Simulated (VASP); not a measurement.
A run of VASP 6.6.1 is set up as follows.

Contents of INCAR:

```
  ALGO = Normal
  EDIFF = 1E-7
  EDIFFG = -0.004
  ENCUT = 600
  GGA = PE
  GGA_COMPAT = False
  IBRION = 2
  ISIF = 3
  ISMEAR = 0
  IVDW = 12
  LASPH = True
  LCHARG = False
  LREAL = False
  LWAVE = False
  NELM = 120
  NELMIN = 4
  NSW = 70
  PREC = Accurate
  PSTRESS = 40.0
  SIGMA = 0.02
```

KPOINTS

```
k-points
0
Gamma
  18 18 18
```

The input POSCAR:

```
C
1.0
    0.0000000000      1.7731621341      1.7731621341
    1.7731621341      0.0000000000      1.7731621341
    1.7731621341      1.7731621341      0.0000000000
C
2
Direct
    0.0000000000      0.0000000000      0.0000000000
    0.2500000000      0.2500000000      0.2500000000
```

Potentials or basis: VASP PAW PBE potentials, release 64 (C).

The run is started by

```sh
$ cat potpaw_PBE.64/C/POTCAR > POTCAR
$ mpirun -np 1 vasp_std > vasp.out
```

Question: Estimate the dispersion energy per atom.

Answer: -0.195 eV.

Question: Estimate the band gap on the k mesh.

Answer: 4.19 eV (least direct gap 5.64 eV).

Final structure:
```cif
data_structure
_symmetry_space_group_name_H-M 'P 1'
_symmetry_Int_Tables_number 1
_cell_length_a 2.5076
_cell_length_b 2.5076
_cell_length_c 2.5076
_cell_angle_alpha 60.000
_cell_angle_beta 60.000
_cell_angle_gamma 60.000
_cell_volume 11.15
loop_
_atom_site_label
_atom_site_type_symbol
_atom_site_fract_x
_atom_site_fract_y
_atom_site_fract_z
_atom_site_occupancy
C1 C 0.00000 0.00000 0.00000 1
C2 C 0.25000 0.25000 0.25000 1
```

Caveat: the relaxation stopped at its first step, so nothing moved; the cell is relaxed towards a set pressure, so the run minimises the enthalpy, not the energy. A k mesh can miss the band edges.

The PBE+D3(BJ) cell relaxation behind this (2 atoms in its input) took 20 s of wall time on one MPI rank of Intel Xeon 8481C. The host was shared with other jobs.
